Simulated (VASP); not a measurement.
# Ba7Ti8O24 (a cell with a defect) in VASP: single point with PBE+D3(BJ)

Aim: the single point of Ba7Ti8O24 (a cell with a defect) with PBE+D3(BJ).

All numbers are computed with VASP 6.6.1; they aren't measurements. Logs are shortened: lines on timing, memory, paths and dates and some standing lists are left out, and cuts for length are marked.

## 1. The cell of the first run

The cell holds a defect, 39 atoms: a = 8.071 Å, b = 8.071 Å, c = 8.071 Å, α = 90.00°, β = 90.00°, γ = 90.00°.

## 2. Single point, PBE+D3(BJ)

File INCAR:

```
SYSTEM = Ba7Ti8O24
PREC = Accurate
ENCUT = 520
EDIFF = 1E-6
ISMEAR = 0
SIGMA = 0.05
LREAL = Auto
LASPH = .TRUE.
NELM = 120
ALGO = Normal
ISIF = 2
LWAVE = .FALSE.
LCHARG = .FALSE.
GGA = PE
IVDW = 12
NBANDS = 180
GGA_COMPAT = .FALSE.
```

File KPOINTS:

```
regular mesh
0
G
  2 2 2
  0 0 0
```

File POSCAR:

```
Ba7Ti8O24
1.0
    8.0708400000      0.0000000000      0.0000000000
    0.0000000000      8.0708400000      0.0000000000
    0.0000000000      0.0000000000      8.0708400000
Ba Ti O
7 8 24
Direct
    0.0000000000      0.0000000000      0.0000000000
    0.5000000000      0.0000000000      0.5000000000
    0.0000000000      0.5000000000      0.0000000000
    0.0000000000      0.5000000000      0.5000000000
    0.5000000000      0.0000000000      0.0000000000
    0.5000000000      0.5000000000      0.0000000000
    0.5000000000      0.5000000000      0.5000000000
    0.2446376090      0.2446376090      0.2553623910
    0.2446376090      0.2446376090      0.7446376090
    0.2446376090      0.7553623910      0.2553623910
    0.2446376090      0.7553623910      0.7446376090
    0.7553623910      0.2446376090      0.2553623910
    0.7553623910      0.2446376090      0.7446376090
    0.7553623910      0.7553623910      0.2553623910
    0.7553623910      0.7553623910      0.7446376090
    0.2492352717      0.2492352717      0.0000000000
    0.0000000000      0.2530855524      0.2469144476
    0.2530855524      0.0000000000      0.2469144476
    0.2530855524      0.2530855524      0.5000000000
    0.0000000000      0.2530855524      0.7530855524
    0.2530855524      0.0000000000      0.7530855524
    0.2492352717      0.7507647283      0.0000000000
    0.0000000000      0.7469144476      0.2469144476
    0.2492352717      0.5000000000      0.2507647283
    0.2530855524      0.7469144476      0.5000000000
    0.0000000000      0.7469144476      0.7530855524
    0.2492352717      0.5000000000      0.7492352717
    0.7507647283      0.2492352717      0.0000000000
    0.5000000000      0.2492352717      0.2507647283
    0.7469144476      0.0000000000      0.2469144476
    0.7469144476      0.2530855524      0.5000000000
    0.5000000000      0.2492352717      0.7492352717
    0.7469144476      0.0000000000      0.7530855524
    0.7507647283      0.7507647283      0.0000000000
    0.5000000000      0.7507647283      0.2507647283
    0.7507647283      0.5000000000      0.2507647283
    0.7469144476      0.7469144476      0.5000000000
    0.5000000000      0.7507647283      0.7492352717
    0.7507647283      0.5000000000      0.7492352717
```

Potentials or basis: VASP PAW PBE potentials, release 64 (Ba_sv, Ti_sv, O).

Command:

```
> cat potpaw_PBE.64/Ba_sv/POTCAR potpaw_PBE.64/Ti_sv/POTCAR potpaw_PBE.64/O/POTCAR > POTCAR
> mpirun -np 1 vasp_std > vasp.out
```

OUTCAR:

```text
SYSTEM = Ba7Ti8O24
   PREC = Accurate
   ENCUT = 520
   EDIFF = 1E-6
   ISMEAR = 0
   LREAL = Auto
   LASPH = .TRUE.
   NELM = 120
   ISIF = 2
   GGA = PE
   IVDW = 12
 IVDW          = 12

 ion  position               nearest neighbor table
   1  0.000  0.000  0.000-  16 2.84  22 2.84  28 2.84  34 2.84  21 2.85  17 2.85  23 2.85  26 2.85
                            18 2.85  30 2.85  33 2.85  20 2.85  12 3.47  13 3.47  14 3.47  15 3.47
   2  0.500  0.000  0.500-  29 2.84  32 2.84  35 2.84  38 2.84  18 2.85  30 2.85  31 2.85  19 2.85
                            33 2.85  21 2.85  37 2.85  25 2.85  12 3.47  13 3.47  14 3.47  15 3.47
   3  0.000  0.500  0.000-  17 2.82  20 2.82  23 2.82  26 2.82  16 2.85  24 2.85  22 2.85  27 2.85
                            28 2.85  34 2.85  36 2.85  39 2.85  12 3.52  13 3.52  14 3.52  15 3.52
   4  0.000  0.500  0.500-  24 2.84  27 2.84  36 2.84  39 2.84  17 2.85  25 2.85  26 2.85  19 2.85
                            31 2.85  20 2.85  37 2.85  23 2.85  12 3.47  13 3.47  14 3.47  15 3.47
   5  0.500  0.000  0.000-  18 2.82  21 2.82  30 2.82  33 2.82  28 2.85  29 2.85  16 2.85  32 2.85
                            22 2.85  34 2.85  35 2.85  38 2.85  12 3.52  13 3.52  14 3.52  15 3.52
   6  0.500  0.500  0.000-  16 2.86  22 2.86  24 2.86  27 2.86  28 2.86  29 2.86  32 2.86  34 2.86
                            35 2.86  36 2.86  38 2.86  39 2.86  12 3.57  13 3.57  14 3.57  15 3.57
   7  0.500  0.500  0.500-  19 2.82  25 2.82  31 2.82  37 2.82  29 2.85  24 2.85  32 2.85  35 2.85
                            36 2.85  27 2.85  38 2.85  39 2.85  12 3.52  13 3.52  14 3.52  15 3.52
   8  0.245  0.245  0.255-  17 1.98  18 1.98  19 1.98  16 2.06  24 2.06  29 2.06   1 3.47   2 3.47
                             4 3.47   3 3.52   5 3.52   7 3.52   6 3.57
   9  0.245  0.245  0.745-  19 1.98  20 1.98  21 1.98  16 2.06  27 2.06  32 2.06   1 3.47   2 3.47
[... 23 lines left out ...]
  26  0.000  0.747  0.753-  11 1.98  15 1.98   3 2.82   1 2.85   4 2.85
  27  0.249  0.500  0.749-   9 2.06  11 2.06   4 2.84   3 2.85   7 2.85   6 2.86
  28  0.751  0.249  0.000-  12 2.06  13 2.06   1 2.84   3 2.85   5 2.85   6 2.86
  29  0.500  0.249  0.251-   8 2.06  12 2.06   2 2.84   5 2.85   7 2.85   6 2.86
  30  0.747  0.000  0.247-  12 1.98  14 1.98   5 2.82   2 2.85   1 2.85
  31  0.747  0.253  0.500-  12 1.98  13 1.98   7 2.82   4 2.85   2 2.85
  32  0.500  0.249  0.749-   9 2.06  13 2.06   2 2.84   5 2.85   7 2.85   6 2.86
  33  0.747  0.000  0.753-  13 1.98  15 1.98   5 2.82   2 2.85   1 2.85
  34  0.751  0.751  0.000-  14 2.06  15 2.06   1 2.84   3 2.85   5 2.85   6 2.86
  35  0.500  0.751  0.251-  10 2.06  14 2.06   2 2.84   5 2.85   7 2.85   6 2.86
  36  0.751  0.500  0.251-  12 2.06  14 2.06   4 2.84   3 2.85   7 2.85   6 2.86
  37  0.747  0.747  0.500-  14 1.98  15 1.98   7 2.82   4 2.85   2 2.85
  38  0.500  0.751  0.749-  11 2.06  15 2.06   2 2.84   5 2.85   7 2.85   6 2.86
  39  0.751  0.500  0.749-  13 2.06  15 2.06   4 2.84   3 2.85   7 2.85   6 2.86

  LATTYP: Found a simple cubic cell.
 ALAT       =     8.0708400000

  Lattice vectors:

 A1 = (   8.0708400000,   0.0000000000,   0.0000000000)
 A2 = (   0.0000000000,   8.0708400000,   0.0000000000)
 A3 = (   0.0000000000,   0.0000000000,   8.0708400000)

Analysis of symmetry for initial positions (statically):
=====================================================================
 Subroutine PRICEL returns:
 Original cell was already a primitive cell.

 Routine SETGRP: Setting up the symmetry group for a
 simple cubic supercell.

 Subroutine GETGRP returns: Found 48 space group operations
 (whereof 16 operations were pure point group operations)
 out of a pool of 48 trial point group operations.

The static configuration has the point symmetry D_4h.
 The point group associated with its full space group is O_h .

Analysis of symmetry for dynamics (positions and initial velocities):
=====================================================================
 Subroutine PRICEL returns:
 Original cell was already a primitive cell.

 Routine SETGRP: Setting up the symmetry group for a
 simple cubic supercell.

 Subroutine GETGRP returns: Found 48 space group operations
 (whereof 16 operations were pure point group operations)
 out of a pool of 48 trial point group operations.

The dynamic configuration has the point symmetry D_4h.
 The point group associated with its full space group is O_h .

 Subroutine INISYM returns: Found 48 space group operations
 (whereof 16 operations are pure point group operations),
 and found     1 'primitive' translations

----------------------------------------------------------------------------------------

                                     Primitive cell

  volume of cell :     525.7221

  direct lattice vectors                    reciprocal lattice vectors
     8.070840000  0.000000000  0.000000000     0.123902840  0.000000000  0.000000000
[... 101 lines left out ...]
     0.000000000  0.061951420  0.000000000     0.000000000  0.500000000  0.000000000
     0.000000000  0.000000000  0.061951420     0.000000000  0.000000000  0.500000000

  Length of vectors
     0.061951420  0.061951420  0.061951420

  Shift w.r.t. Gamma in fractional coordinates (k-lattice)
     0.000000000  0.000000000  0.000000000

 Subroutine IBZKPT returns following result:
 ===========================================

 Found      4 irreducible k-points:

 Following reciprocal coordinates:
            Coordinates               Weight
  0.000000  0.000000  0.000000      1.000000
  0.500000  0.000000  0.000000      3.000000
  0.500000  0.500000  0.000000      3.000000
  0.500000  0.500000  0.500000      1.000000
   k-points           NKPTS =      4   k-points in BZ     NKDIM =      4   number of bands    NBANDS=    180
   number of dos      NEDOS =    301   number of ions     NIONS =     39
   total plane-waves  NPLWV = 216000
   dimension x,y,z NGX =    60 NGY =   60 NGZ =   60
   dimension x,y,z NGXF=   120 NGYF=  120 NGZF=  120
   ions per type =               7   8  24
   NGX,Y,Z   is equivalent  to a cutoff of  12.36, 12.36, 12.36 a.u.
   NGXF,Y,Z  is equivalent  to a cutoff of  24.72, 24.72, 24.72 a.u.
 SYSTEM =  Ba7Ti8O24
   PREC   = accura    normal or accurate (medium, high low for compatibility)
   ISTART =      0    job   : 0-new  1-cont  2-samecut
   ICHARG =      2    charge: 1-file 2-atom 10-const
   ISPIN  =      1    spin polarized calculation?
   LNONCOLLINEAR =      F non collinear calculations
   LSORBIT =      F    spin-orbit coupling
   LASPH  =      T    aspherical Exc in radial PAW
   ENCUT  =  520.0 eV  38.22 Ry    6.18 a.u.  15.01 15.01 15.01*2*pi/ulx,y,z
   NELM   =    120;   NELMIN=  2; NELMDL= -5     # of ELM steps
   EDIFF  = 0.1E-05   stopping-criterion for ELM
   LREAL  =      T    real-space projection
   EDIFFG = 0.1E-04   stopping-criterion for IOM
   NSW    =      0    number of steps for IOM
   IBRION =     -1    ionic relax: 0-MD 1-quasi-New 2-CG
   NFREE  =      0    steps in history (QN), initial steepest desc. (CG)
   ISIF   =      2    stress and relaxation
   ISYM   =      2    0-nonsym 1-usesym 2-fastsym
   POTIM  = 0.5000    time-step for ionic-motion
   TEBEG  =    0.0;   TEEND  =   0.0 temperature during run
   PSTRESS=    0.0 pullay stress
   NELECT =     310.0000    total number of electrons
   NUPDOWN=      -1.0000    fix difference up-down
   EMIN   =  10.00;   EMAX   =-10.00  energy-range for DOS
   EFERMI =   0.00;   METHOD = LEGACY
   ISMEAR =     0;   SIGMA  =   0.05  broadening in eV -4-tet -1-fermi 0-gaus
   EFERMI_NEDOS =   21; number of points for ismear=-14 and -15
   IALGO  =     38    algorithm
   IMIX   =      4    mixing-type and parameters
     AMIX     =   0.40;   BMIX     =  1.00
     AMIX_MAG =   1.60;   BMIX_MAG =  1.00
  volume/ion in A,a.u.               =      13.48        90.97
  Fermi-wavevector in a.u.,A,eV,Ry     =   1.372809  2.594232 25.641587  1.884603
  Thomas-Fermi vector in A             =   2.498382
   LORBIT       =      0    0 simple, 1 ext, 2 COOP (PROOUT), +10 PAW based schemes
   GGA     = PE    functional components
   LHFCALC =     F    Hartree Fock is set to
   AEXX    =    0.0000 exact exchange contribution
   IVDW    =    12    specifies the selected vdW correction
   LEPSILON=     F    determine dielectric tensor
   LRPA    =     F    only Hartree local field effects (RPA)
 non-spin polarized calculation
 Gauss-broadening in eV      SIGMA  =   0.05
  energy-cutoff  :      520.00
  volume of cell :      525.72
 maximum number of plane-waves:     14328
   NGX = 31   NGY = 31   NGZ = 31

 number of electron     309.9999897 magnetization

 Free energy of the ion-electron system (eV)
  ---------------------------------------------------
  ext. energy  EPLUGINS =         0.00000000
  ---------------------------------------------------
  free energy    TOTEN  =      -309.71286786 eV

  energy without entropy =     -309.68400431  energy(sigma->0) =     -309.69843608

 E-fermi :   3.0493     XC(G=0): -10.7990

 val. band max:        2.9743532525   @ k =   0.0000   0.0000   0.0000
 cond. band min:       3.0497631510   @ k =   0.0000   0.0000   0.0000
 fundamental gap:      0.0754098985
 Fermi energy:         3.0493429113

 k-point     1 :       0.0000    0.0000    0.0000
  band No.  band energies     occupation
      1     -53.6632      2.00000
      2     -53.6623      2.00000
      3     -53.6623      2.00000
      4     -53.6623      2.00000
      5     -53.6614      2.00000
      6     -53.6614      2.00000
[... 669 lines left out ...]
    166       6.1156      0.00000
    167       6.1156      0.00000
 [bands above 167 left out]

------------------------ aborting loop because EDIFF is reached ----------------------------------------

 Edisp (eV)   -9.31579

 E8    (eV) :    -4.1721

  FORCE on cell =-STRESS in cart. coord.  units (eV):
  Direction    XX          YY          ZZ          XY          YZ          ZX
  --------------------------------------------------------------------------------------
  -------------------------------------------------------------------------------------
  Total     -15.72754   -15.72754   -15.72754     0.00000    -0.00000     0.00000
  in kB     -47.93085   -47.93085   -47.93085     0.00000    -0.00000     0.00000
  external pressure =      -47.93 kB  Pullay stress =        0.00 kB

 VOLUME and BASIS-vectors are now :
 -----------------------------------------------------------------------------
  energy-cutoff  :      520.00
  volume of cell :      525.72
      direct lattice vectors                 reciprocal lattice vectors
     8.070840000  0.000000000  0.000000000     0.123902840  0.000000000  0.000000000
     0.000000000  8.070840000  0.000000000     0.000000000  0.123902840  0.000000000
     0.000000000  0.000000000  8.070840000     0.000000000  0.000000000  0.123902840

 POSITION                                       TOTAL-FORCE (eV/Angst)
 -----------------------------------------------------------------------------------
      0.00000      0.00000      0.00000        -0.000000     -0.000000     -0.000000
      4.03542      0.00000      4.03542        -0.000000     -0.000000     -0.000000
      0.00000      4.03542      0.00000        -0.000000     -0.000000     -0.000000
      0.00000      4.03542      4.03542        -0.000000     -0.000000     -0.000000
      4.03542      0.00000      0.00000        -0.000000     -0.000000     -0.000000
      4.03542      4.03542      0.00000        -0.000000     -0.000000     -0.000000
[... 31 lines left out ...]
      4.03542      6.05930      6.04696        -0.000000      0.005516     -0.005516
      6.05930      4.03542      6.04696         0.005516     -0.000000     -0.005516
 -----------------------------------------------------------------------------------
    total drift:                                0.000000     -0.000000     -0.000000

  FREE ENERGIE OF THE ION-ELECTRON SYSTEM (eV)
  ---------------------------------------------------
  free  energy   TOTEN  =      -319.0286579611 eV

  energy  without entropy=     -318.9997944159  energy(sigma->0) =     -319.01422619
```

Run time: 11 min. Hardware: 1 thread of Intel Xeon Platinum 8259CL at 2.50GHz (Skylake/Cascade Lake), shared host; peak memory 0.63 GiB.

Results:

| Quantity | Value |
| --- | --- |
| Free energy | -319.0287 eV |
| Pressure | -4.8 GPa |
| Largest force | 0.038 eV/Å |
| Band gap on the k mesh | zero (bands 155 and 156 overlap by 0.49 eV) |
| Dispersion energy per atom | -0.239 eV |

Forces in eV/Å, atoms in the order of the input:
```
Ba   0.000  0.000  0.000
Ba   0.000  0.000  0.000
Ba   0.000  0.000  0.000
Ba   0.000  0.000  0.000
Ba   0.000  0.000  0.000
Ba   0.000  0.000  0.000
Ba   0.000  0.000  0.000
Ti   0.015  0.015 -0.015
Ti   0.015  0.015  0.015
Ti   0.015 -0.015 -0.015
Ti   0.015 -0.015  0.015
Ti  -0.015  0.015 -0.015
Ti  -0.015  0.015  0.015
Ti  -0.015 -0.015 -0.015
Ti  -0.015 -0.015  0.015
O   -0.006 -0.006  0.000
O    0.000 -0.027  0.027
O   -0.027  0.000  0.027
O   -0.027 -0.027  0.000
O    0.000 -0.027 -0.027
O   -0.027  0.000 -0.027
O   -0.006  0.006  0.000
O    0.000  0.027  0.027
O   -0.006  0.000  0.006
O   -0.027  0.027  0.000
O    0.000  0.027 -0.027
O   -0.006  0.000 -0.006
O    0.006 -0.006  0.000
O    0.000 -0.006  0.006
O    0.027  0.000  0.027
O    0.027 -0.027  0.000
O    0.000 -0.006 -0.006
O    0.027  0.000 -0.027
O    0.006  0.006  0.000
O    0.000  0.006  0.006
O    0.006  0.000  0.006
O    0.027  0.027  0.000
O    0.000  0.006 -0.006
O    0.006  0.000 -0.006
```

Levels at points of the mesh, in eV from the Fermi level:
| k point | band 151 | band 152 | band 153 | band 154 | band 155 | band 156 | band 157 | band 158 | band 159 | band 160 |
| --- | --- | --- | --- | --- | --- | --- | --- | --- | --- | --- |
| (0.00, 0.00, 0.00) | -0.07 | 0.00 | 0.00 | 0.06 | 0.06 | 0.06 | 1.86 | 1.86 | 1.86 | 1.91 |
| (0.50, 0.00, 0.00) | -0.38 | -0.38 | -0.35 | -0.35 | 0.01 | 0.02 | 1.91 | 1.92 | 2.59 | 2.60 |
| (0.50, 0.50, 0.00) | -0.44 | -0.40 | -0.38 | -0.37 | -0.37 | -0.33 | 2.59 | 2.60 | 2.60 | 2.63 |
| (0.50, 0.50, 0.50) | -0.47 | -0.47 | -0.43 | -0.43 | -0.43 | -0.43 | 2.93 | 2.93 | 2.98 | 2.98 |

Caveat: the k points lie up to 0.39 Å⁻¹ apart; spin-orbit coupling is left out, which moves the levels of the heavy elements; semilocal functionals often make such compounds metallic where correlation or magnetic order opens a gap, which also shifts bond lengths.

The gap in the log of VASP goes by the Fermi energy; the results here count the filled bands.